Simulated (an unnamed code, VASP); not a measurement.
**Two plane-wave programs on GaSb**

```xyz
2
Lattice="0.0000 3.0659 3.1885 3.0659 0.0000 3.1885 3.0659 3.0659 0.0000" Properties=species:S:1:pos:R:3 pbc="T T T"
Ga    0.0000    0.0000    0.0000
Sb    1.5329    1.5329    1.5943
```

Change from the starting cell: uniaxial_z strain +4.0%.

Alike in both runs: task single point; functional HSE06; k mesh 6 × 6 × 6; occupations fermi-dirac, width 0.02 eV; no spin polarisation.

|  | VASP | unnamed code |
| --- | --- | --- |
| version | VASP 6.6.1 | unnamed code |
| potentials or method | VASP PAW PBE potentials, release 64 (Ga_d, Sb) | plane waves, PAW |
| plane-wave cutoff (eV) | 520 | 420 |
| valence electrons in the cell | 18 | 28 |

The unnamed code gave:

* pressure (GPa): -1.8
* traceless stress, the component that is largest in VASP (GPa): -1.41

**Question.** Estimate VASP's values.

**Answer.** Pressure (GPa): -2.2; traceless stress, the component that is largest in VASP (GPa): -1.43.

With one functional, cell and mesh, what is left measures potentials, basis and numerics. VASP's potentials hold 18 valence electrons a cell and the unnamed code's 28, so a difference there can come from the potentials and not from the codes. The unnamed code's warnings: stress exchange threshold loose, stress scf threshold loose.

Spin-orbit coupling is off throughout.

Time and hardware:

|  | VASP | unnamed code |
| --- | --- | --- |
| wall time | not given | 35 s |
| run on | 2 cores (one MPI rank each) | 2 threads |
| processor | Intel Xeon Platinum 8259CL (Skylake/Cascade Lake) | AMD EPYC 7R13 (Zen 3) |
| GPUs | none | 1 NVIDIA H100 GPU |
| launch command | `mpirun -np 2 vasp_std > vasp.out` | not recorded |

Each run was timed once on a shared host, so it is rough. A run may also have computed things that aren't shown. The unnamed code was a development build. These times show the scale of the cost.
